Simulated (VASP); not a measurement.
BeSe3, 4 atoms in the cell. The structure is tetragonal, space group P4mm (No. 99). The conventional cell has a = 4.841 Å, b = 4.841 Å, c = 4.579 Å, α = 90.00°, β = 90.00°, γ = 90.00°. Be (site symmetry 4mm) has 4 Se at 2.42 Å within 3.2 Å. Within 3.6 Å of Se (site symmetry 4mm) lie 4 Se at 2.56 Å and 4 Be at 3.53 Å. Within 3.2 Å of Se (site symmetry 2mm) lie 2 Be at 2.42 Å and 2 Se at 2.56 Å. The cell was generated, and may not be a known phase.

| Quantity | Value |
| --- | --- |
| Program | VASP 6.6.1 |
| Task | single point |
| Functional | PBE |
| Potentials or basis | VASP PAW PBE potentials, release 64 (Be, Se) |
| Cutoff | 600 eV |
| k mesh | 4 × 4 × 5 |
| Occupations | gaussian, width 0.2 eV |
| Spin | no spin polarisation |
| Dipole correction | no |
| Further INCAR settings | ALGO = Normal; EDIFF = 1e-06; NBANDS = 18 |

Potentials or basis: VASP PAW PBE potentials, release 64 (Be, Se).

The run is started by

```bash
$ cat potpaw_PBE.64/Be/POTCAR potpaw_PBE.64/Se/POTCAR > POTCAR
$ mpirun -np 1 vasp_std > vasp.out
```

Hardware: 1 thread of Intel(R) Xeon(R) Processor (Emerald Rapids) (shared host).

How long does it take, and how much memory?

It took 33 s on 1 thread of Intel(R) Xeon(R) Processor (Emerald Rapids), on a shared host, peak memory 0.24 GiB. Counts: scf iterations 14, k points 18.
